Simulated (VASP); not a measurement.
TlHg3S2, 6 atoms in the cell. The structure is hexagonal, space group P6/mmm (No. 191). The conventional cell has a = 6.600 Å, b = 6.600 Å, c = 3.916 Å, α = 90.00°, β = 90.00°, γ = 120.00°. Within 5.0 Å of Tl (site symmetry 6/mmm) lie 6 S at 3.81 Å and 12 Hg at 3.84 Å and 2 Tl at 3.92 Å. Hg (site symmetry mmm) has 4 S at 2.73 Å and 4 Hg at 3.30 Å within 3.6 Å. S (site symmetry -6m2) has 6 Hg at 2.73 Å within 3.6 Å. The cell was generated, and may not be a known phase.

```yaml
Program: VASP 6.6.1
Task: relaxation of cell and atoms
Functional: PBE
Potentials_or_basis: VASP PAW PBE potentials, release 64 (Tl_d, Hg, S)
Cutoff: 500 eV
k_mesh: 2 × 2 × 3
Occupations: gaussian, width 0.15 eV
Spin: no spin polarisation
Dipole_correction: no
Further_INCAR_settings: ALGO = Normal; EDIFF = 1e-07; IBRION = 2; EDIFFG = -0.08; NSW = 36; ISIF = 3
```

Potentials or basis: VASP PAW PBE potentials, release 64 (Tl_d, Hg, S).

Command:

```console
$ cat potpaw_PBE.64/Tl_d/POTCAR potpaw_PBE.64/Hg/POTCAR potpaw_PBE.64/S/POTCAR > POTCAR
$ mpirun -np 1 vasp_std > vasp.out
```

Hardware: 1 thread of Intel Xeon 8481C, on a shared host.

How long does it take, and how much memory?

It took 120 s on 1 thread of Intel Xeon 8481C, on a shared host, peak memory 0.26 GiB. Counts: scf iterations 50, k points 4, ion steps 5.
